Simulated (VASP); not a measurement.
A run of VASP 6.6.1 is set up as follows.

Contents of INCAR:

```
SYSTEM = AlB2Sb3
PREC = Accurate
ENCUT = 500
EDIFF = 1E-6
ISMEAR = 0
SIGMA = 0.2
LREAL = .False.
LASPH = .True.
NELM = 120
ALGO = Normal
ISIF = 2
LWAVE = .False.
LCHARG = .False.
GGA = PE
NBANDS = 21
GGA_COMPAT = .False.
```

File KPOINTS:

```
regular mesh
0
Gamma
  4 4 4
  0 0 0
```

The input POSCAR:

```
AlB2Sb3
1.0
    5.9888085086      0.0000000032      0.0000000000
   -2.9944042571      5.1864603053      0.0000000000
    0.0000000000      0.0000000000      5.5333204649
Al B Sb
1 2 3
Direct
    0.0000000000      0.0000000000      0.5000000000
    0.0000000000      0.0000000000      0.1409830796
    0.0000000000      0.0000000000      0.8590169204
    0.5000000000      0.0000000000      0.0000000000
    0.0000000000      0.5000000000      0.0000000000
    0.5000000000      0.5000000000      0.0000000000
```

Potentials or basis: VASP PAW PBE potentials, release 64 (Al, B, Sb).

The run is started by

```sh
$ cat potpaw_PBE.64/Al/POTCAR potpaw_PBE.64/B/POTCAR potpaw_PBE.64/Sb/POTCAR > POTCAR
$ mpirun -np 1 vasp_std > vasp.out
```

Question: Predict the largest force.

Answer: 0.027 eV/Å.

Question: What does it give for the band gap on the k mesh?

Answer: Zero (bands 12 and 13 overlap by 1.16 eV).

Question: Estimate the pressure.

Answer: 0.0 GPa.

Forces on the atoms (eV/Å):
```
Al   0.000  0.000  0.000
B    0.000  0.000  0.027
B    0.000  0.000 -0.027
Sb   0.000  0.000  0.000
Sb   0.000  0.000  0.000
Sb   0.000  0.000  0.000
```

Caveat: spin-orbit coupling is left out, which moves the levels of the heavy elements.

The PBE single point behind this (6 atoms in its input) took 38 s of wall time on one MPI rank of Intel Xeon 8481C. The host was shared with other jobs.
